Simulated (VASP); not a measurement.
# GaN in VASP: single point with LDA

Aim: the single point of GaN with LDA.

Everything below comes from runs of VASP 6.6.1. Logs are shortened: lines on timing, memory, paths and dates and some standing lists are left out, and cuts for length are marked.

## (1) The cell of the first run

The typed cell holds 16 atoms: a = 5.912 Å, b = 5.912 Å, c = 5.912 Å, α = 60.00°, β = 60.01°, γ = 60.00°.

## (2) Single point, LDA (atom 5 moved 0.75 Å, then relaxed in part)

Contents of INCAR:

```
ALGO = Normal
EDIFF = 1E-6
ENCUT = 520
GGA = CA
ISIF = 2
ISMEAR = 0
KPAR = 4
LASPH = True
LCHARG = False
LREAL = Auto
LWAVE = False
NBANDS = 86
NELM = 60
PREC = Accurate
SIGMA = 0.05
```

Contents of KPOINTS:

```
k-points
0
Gamma
  6 6 6
```

Contents of POSCAR:

```
GaN
1.0
    0.0002728531      4.1804055260     -4.1810226975
   -4.1805829931      0.0001269209     -4.1806229235
   -4.1807630750      4.1801858340      0.0000531611
Ga N
8 8
Direct
    0.5000425896      0.4999336196      0.0000345050
    0.0000310011      0.4999156998      0.0000303111
    0.5000016594      0.0001151852     -0.0001139968
    0.0000213225     -0.0001066510      0.0000367119
    0.4999219334      0.5003084602      0.4998910731
    0.0000204381      0.4999359492      0.5000669741
    0.5000211319      0.0001091876      0.5000400170
   -0.0001217963      0.0000953315      0.5000256727
    0.7502166654      0.7498244344      0.2498608714
    0.2500230592      0.7497761228      0.2499715123
    0.7500644947      0.2500957563      0.2498732399
    0.2502268188      0.2494251824      0.2502405093
    0.7498082910      0.7504177665      0.7497541520
    0.2498859099      0.7498451643      0.7502042795
    0.7499877365      0.2501879530      0.7500069239
    0.2498487441      0.2501208380      0.7500772431
```

Potentials or basis: VASP PAW LDA potentials, release 64 (Ga_d, N).

The run is started by

```bash
$ cat potpaw_LDA.64/Ga_d/POTCAR potpaw_LDA.64/N/POTCAR > POTCAR
$ mpirun -np 4 vasp_std > vasp.out
```

OUTCAR:

```text
EDIFF = 1E-6
   ENCUT = 520
   GGA = CA
   ISIF = 2
   ISMEAR = 0
   LASPH = True
   LREAL = Auto
   NELM = 60
   PREC = Accurate

 ion  position               nearest neighbor table
   1  0.500  0.500  0.000-  15 2.09  10 2.09  11 2.09  14 2.09  13 2.09  12 2.09
   2  0.000  0.500  0.000-   9 2.09  16 2.09  14 2.09  11 2.09  12 2.09  13 2.09
   3  0.500  0.000  1.000-  12 2.09  13 2.09  16 2.09  15 2.09   9 2.09  10 2.09
   4  0.000  1.000  0.000-  10 2.09   9 2.09  14 2.09  15 2.09  11 2.09  16 2.09
   5  0.500  0.500  0.500-  10 2.09   9 2.09  14 2.09  15 2.09  11 2.09  16 2.09
   6  0.000  0.500  0.500-  16 2.09  15 2.09  10 2.09   9 2.09  13 2.09  12 2.09
[... 8 lines left out ...]
  15  0.750  0.250  0.750-   1 2.09   6 2.09   4 2.09   3 2.09   8 2.09   5 2.09
  16  0.250  0.250  0.750-   2 2.09   6 2.09   3 2.09   7 2.09   4 2.09   5 2.09

  LATTYP: Found a base centered monoclinic cell.
 ALAT       =    34.4707048061
 B/A-ratio  =     0.2425717426
 C/A-ratio  =     0.3834827683
 COS(beta)  =    -0.9970534908

  Lattice vectors:

 A1 = (  -4.1807685355, -16.7208019573,  -4.1799296977)
 A2 = (   4.1808503857, -16.7207091862,  -4.1803826328)
 A3 = (  -0.0000873107,  12.5405233522,   4.1803294717)

Analysis of symmetry for initial positions (statically):
=====================================================================
 Subroutine PRICEL returns:
 Original cell was already a primitive cell.

 Routine SETGRP: Setting up the symmetry group for a
 base centered monoclinic supercell.

 Subroutine GETGRP returns: Found  1 space group operations
 (whereof  1 operations were pure point group operations)
 out of a pool of  4 trial point group operations.

The static configuration has the point symmetry C_1 .

Analysis of symmetry for dynamics (positions and initial velocities):
=====================================================================
 Subroutine PRICEL returns:
 Original cell was already a primitive cell.

 Routine SETGRP: Setting up the symmetry group for a
 base centered monoclinic supercell.

 Subroutine GETGRP returns: Found  1 space group operations
 (whereof  1 operations were pure point group operations)
 out of a pool of  4 trial point group operations.

The dynamic configuration has the point symmetry C_1 .

 Subroutine INISYM returns: Found  1 space group operations
 (whereof  1 operations are pure point group operations),
 and found     1 'primitive' translations

----------------------------------------------------------------------------------------

                                     Primitive cell

  volume of cell :     146.1354

  direct lattice vectors                    reciprocal lattice vectors
     0.000272853  4.180405526 -4.181022698     0.119586261  0.119604295 -0.119581488
    -4.180582993  0.000126921 -4.180622923    -0.119599217 -0.119614211 -0.119604360
    -4.180763075  4.180185834  0.000053161    -0.119588914  0.119616865  0.119591404

  length of vectors
     5.912422620  5.912265404  5.912083685     0.207137137  0.207163547  0.207151651

  position of ions in fractional coordinates (direct lattice)
     0.500042590  0.499933620  0.000034505
     0.000031001  0.499915700  0.000030311
     0.500001659  0.000115185  0.999886003
     0.000021322  0.999893349  0.000036712
     0.499921933  0.500308460  0.499891073
     0.000020438  0.499935949  0.500066974
[... 8 lines left out ...]
     0.749987737  0.250187953  0.750006924
     0.249848744  0.250120838  0.750077243

  ion indices of the primitive-cell ions
   primitive index   ion index
                 1           1
                 2           2
                 3           3
                 4           4
                 5           5
                 6           6
[... 8 lines left out ...]
                15          15
                16          16

----------------------------------------------------------------------------------------

 KPOINTS: k-points

Automatic generation of k-mesh.
 Grid dimensions read from file:
 generate k-points for:    6    6    6

 Generating k-lattice:

  Cartesian coordinates                     Fractional coordinates (reciprocal lattice)
     0.019931043  0.019934049 -0.019930248     0.166666667  0.000000000 -0.000000000
    -0.019933203 -0.019935702 -0.019934060    -0.000000000  0.166666667 -0.000000000
    -0.019931486  0.019936144  0.019931901     0.000000000  0.000000000  0.166666667

  Length of vectors
     0.034522856  0.034527258  0.034525275

  Shift w.r.t. Gamma in fractional coordinates (k-lattice)
     0.000000000  0.000000000  0.000000000

 Subroutine IBZKPT returns following result:
 ===========================================

 Found    112 irreducible k-points:

 Following reciprocal coordinates:
            Coordinates               Weight
  0.000000  0.000000  0.000000      1.000000
  0.166667  0.000000 -0.000000      2.000000
  0.333333  0.000000 -0.000000      2.000000
  0.500000 -0.000000 -0.000000      1.000000
 -0.000000  0.166667  0.000000      2.000000
  0.166667  0.166667  0.166667      2.000000
[... 16 lines left out ...]
  0.500000  0.333333 -0.000000      2.000000
 -0.166667  0.333333  0.333333      2.000000
 [... further k-points ...]
   k-points           NKPTS =    112   k-points in BZ     NKDIM =    112   number of bands    NBANDS=     86
   number of dos      NEDOS =    301   number of ions     NIONS =     16
   total plane-waves  NPLWV = 110592
   dimension x,y,z NGX =    48 NGY =   48 NGZ =   48
   dimension x,y,z NGXF=    96 NGYF=   96 NGZF=   96
   ions per type =               8   8
   NGX,Y,Z   is equivalent  to a cutoff of  13.50, 13.50, 13.50 a.u.
   NGXF,Y,Z  is equivalent  to a cutoff of  26.99, 26.99, 26.99 a.u.
 SYSTEM =  unknown system
   PREC   = accura    normal or accurate (medium, high low for compatibility)
   ISTART =      0    job   : 0-new  1-cont  2-samecut
   ICHARG =      2    charge: 1-file 2-atom 10-const
   ISPIN  =      1    spin polarized calculation?
   LNONCOLLINEAR =      F non collinear calculations
   LSORBIT =      F    spin-orbit coupling
   LASPH  =      T    aspherical Exc in radial PAW
   ENCUT  =  520.0 eV  38.22 Ry    6.18 a.u.  10.99 10.99 10.99*2*pi/ulx,y,z
   NELM   =     60;   NELMIN=  2; NELMDL= -5     # of ELM steps
   EDIFF  = 0.1E-05   stopping-criterion for ELM
   LREAL  =      T    real-space projection
   EDIFFG = 0.1E-04   stopping-criterion for IOM
   NSW    =      0    number of steps for IOM
   IBRION =     -1    ionic relax: 0-MD 1-quasi-New 2-CG
   NFREE  =      0    steps in history (QN), initial steepest desc. (CG)
   ISIF   =      2    stress and relaxation
   ISYM   =      2    0-nonsym 1-usesym 2-fastsym
   POTIM  = 0.5000    time-step for ionic-motion
   TEBEG  =    0.0;   TEEND  =   0.0 temperature during run
   PSTRESS=    0.0 pullay stress
   NELECT =     144.0000    total number of electrons
   NUPDOWN=      -1.0000    fix difference up-down
   EMIN   =  10.00;   EMAX   =-10.00  energy-range for DOS
   EFERMI =   0.00;   METHOD = LEGACY
   ISMEAR =     0;   SIGMA  =   0.05  broadening in eV -4-tet -1-fermi 0-gaus
   EFERMI_NEDOS =   21; number of points for ismear=-14 and -15
   IALGO  =     38    algorithm
   IMIX   =      4    mixing-type and parameters
     AMIX     =   0.40;   BMIX     =  1.00
     AMIX_MAG =   1.60;   BMIX_MAG =  1.00
  volume/ion in A,a.u.               =       9.13        61.64
  Fermi-wavevector in a.u.,A,eV,Ry     =   1.629086  3.078525 36.108771  2.653920
  Thomas-Fermi vector in A             =   2.721610
   LORBIT       =      0    0 simple, 1 ext, 2 COOP (PROOUT), +10 PAW based schemes
   GGA     = CA    functional components
   LHFCALC =     F    Hartree Fock is set to
   AEXX    =    0.0000 exact exchange contribution
   IVDW    =     0    specifies the selected vdW correction
   LEPSILON=     F    determine dielectric tensor
   LRPA    =     F    only Hartree local field effects (RPA)
 non-spin polarized calculation
 Gauss-broadening in eV      SIGMA  =   0.05
  energy-cutoff  :      520.00
  volume of cell :      146.14
 maximum number of plane-waves:      3954
 NGX is ok and might be reduce to    48
   NGX = 21   NGY = 21   NGZ = 21

 number of electron     143.9999986 magnetization

 Free energy of the ion-electron system (eV)
  ---------------------------------------------------
  ext. energy  EPLUGINS =         0.00000000
  ---------------------------------------------------
  free energy    TOTEN  =      -104.66587735 eV

  energy without entropy =     -104.66587735  energy(sigma->0) =     -104.66587735

 E-fermi :   8.3378     XC(G=0): -13.6684

 val. band max:        8.1067283030   @ k =  -0.3333   0.3333   0.3333
 cond. band min:       8.7245818570   @ k =   0.0000   0.0000   0.0000
 fundamental gap:      0.6178535540
 Fermi energy:         8.3377964500

 k-point     1 :       0.0000    0.0000    0.0000
  band No.  band energies     occupation
      1      -9.4363      2.00000
      2      -7.7770      2.00000
      3      -7.7770      2.00000
      4      -7.7768      2.00000
      5      -6.2401      2.00000
      6      -6.2400      2.00000
[... 76 lines left out ...]
     83      15.8987      0.00000
     84      17.1820      0.00000

 k-point     2 :       0.1667    0.0000   -0.0000
  band No.  band energies     occupation
      1      -9.2939      2.00000
      2      -7.7299      2.00000
      3      -7.7298      2.00000
      4      -7.7297      2.00000
      5      -6.5918      2.00000
      6      -6.5823      2.00000
[... 1903 lines left out ...]
     83      16.0260      0.00000
     84      16.3857      0.00000

 k-point    24 :      -0.1667    0.3333    0.3333
  band No.  band energies     occupation
      1      -8.3196      2.00000
      2      -7.8188      2.00000
      3      -7.4604      2.00000
      4      -7.4177      2.00000
      5      -7.4177      2.00000
      6      -7.2075      2.00000
[... 76 lines left out ...]
     83      16.0262      0.00000
     84      16.3861      0.00000

 [... further k-points ...]

 [bands above 84 left out]

------------------------ aborting loop because EDIFF is reached ----------------------------------------

  FORCE on cell =-STRESS in cart. coord.  units (eV):
  Direction    XX          YY          ZZ          XY          YZ          ZX
  --------------------------------------------------------------------------------------
  -------------------------------------------------------------------------------------
  Total        1.3879794      1.4156760      1.3860394     -0.0046849      0.0173677      0.0227056
  in kB       15.2173249     15.5209806     15.1960548     -0.0513632      0.1904132      0.2489362
  external PRESSURE =      15.3114534 kB  Pullay stress =       0.0000000 kB

 VOLUME and BASIS-vectors are now :
 -----------------------------------------------------------------------------
  energy-cutoff  :      520.00
  volume of cell :      146.14
      direct lattice vectors                 reciprocal lattice vectors
     0.000272853  4.180405526 -4.181022698     0.119586261  0.119604295 -0.119581488
    -4.180582993  0.000126921 -4.180622923    -0.119599217 -0.119614211 -0.119604360
    -4.180763075  4.180185834  0.000053161    -0.119588914  0.119616865  0.119591404

 POSITION                                       TOTAL-FORCE (eV/Angst)
 -----------------------------------------------------------------------------------
     -2.09002      2.09059     -4.18072        -0.002334     -0.003853     -0.000949
     -2.09007      0.00032     -2.09009        -0.003024     -0.002228     -0.002900
     -4.18063      6.26992     -2.09095        -0.000123      0.005284      0.004866
     -4.18029      0.00037     -4.18027        -0.000788     -0.000080     -0.000966
     -4.18137      4.17958     -4.18176         0.003212      0.004050      0.004343
     -4.18069      2.09052     -2.09010         0.000080     -0.004270     -0.002705
[... 8 lines left out ...]
     -4.18133      6.27045     -4.18162         0.002003     -0.002570      0.001930
     -4.18148      4.17996     -2.09024         0.001035      0.000904     -0.002361
 -----------------------------------------------------------------------------------
    total drift:                                0.000307      0.000060      0.000234

  FREE ENERGIE OF THE ION-ELECTRON SYSTEM (eV)
  ---------------------------------------------------
  free  energy   TOTEN  =      -104.6658773536 eV

  energy  without entropy=     -104.6658773536  energy(sigma->0) =     -104.66587735
```

It took 17 min on 4 MPI ranks of Intel Xeon Platinum 8559C (Emerald Rapids), shared host; peak memory 0.86 GiB.

What came out:

```
Free energy            : -104.6659 eV
Pressure               : 1.5 GPa
Largest force          : 0.009 eV/Å
Band gap on the k mesh : 0.62 eV
```

Forces in eV/Å, atoms in the order of the input:
```
Ga  -0.002 -0.004 -0.001
Ga  -0.003 -0.002 -0.003
Ga   0.000  0.005  0.005
Ga  -0.001  0.000 -0.001
Ga   0.003  0.004  0.004
Ga   0.000 -0.004 -0.003
Ga   0.007 -0.002  0.006
Ga   0.005  0.005 -0.001
N   -0.005 -0.001  0.003
N   -0.004  0.002 -0.002
N   -0.002  0.001  0.001
N   -0.005 -0.004 -0.004
N    0.000  0.005  0.001
N    0.003 -0.002 -0.005
N    0.002 -0.003  0.002
N    0.001  0.001 -0.002
```

Caveat: the cell differs from its parent crystal (atom 5 moved 0.75 Å, then relaxed in part).
